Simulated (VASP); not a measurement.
A run of VASP 6.6.1 is set up as follows.

INCAR

```
PREC = Accurate
ENCUT = 600
EDIFF = 1E-6
ISMEAR = -1
SIGMA = 0.05
LREAL = F
LASPH = T
NELM = 200
ALGO = Normal
ISIF = 2
LWAVE = F
LCHARG = F
ISPIN = 2
MAGMOM = 3 3 0 0
LORBIT = 11
LMAXMIX = 4
GGA = CA
NBANDS = 26
GGA_COMPAT = F
```

Contents of KPOINTS:

```
Automatic mesh
0
Gamma
  9 9 5
```

POSCAR

```
FeO
1.0
    3.1056305412      0.0000000000      0.0000000000
    0.0000000000      3.1056305412      0.0000000000
    0.0000000000      0.0000000000      5.5713801170
Fe O
2 2
Direct
    0.5000000000      0.0000000000      0.5000000000
    0.0000000000      0.5000000000      0.0000000000
    0.5000000000      0.5000000000      0.2500000000
    0.5000000000      0.5000000000      0.7500000000
```

Potentials or basis: VASP PAW LDA potentials, release 64 (Fe, O).

The run is started by

```bash
$ cat potpaw_LDA.64/Fe/POTCAR potpaw_LDA.64/O/POTCAR > POTCAR
$ mpirun -np 1 vasp_std > vasp.out
```

(1) Predict the pressure.

(2) What does it give for the net moment?

## Answers

(1) -27.7 GPa.

(2) 6.93 μB per cell.

Caveat: the stress differs along the axes, from -33 to -25 GPa.

Time and hardware: the LDA single point behind this (4 atoms in its input) needed 4.1 min on one MPI rank of virtual AMD Turin. The host was shared with other jobs.
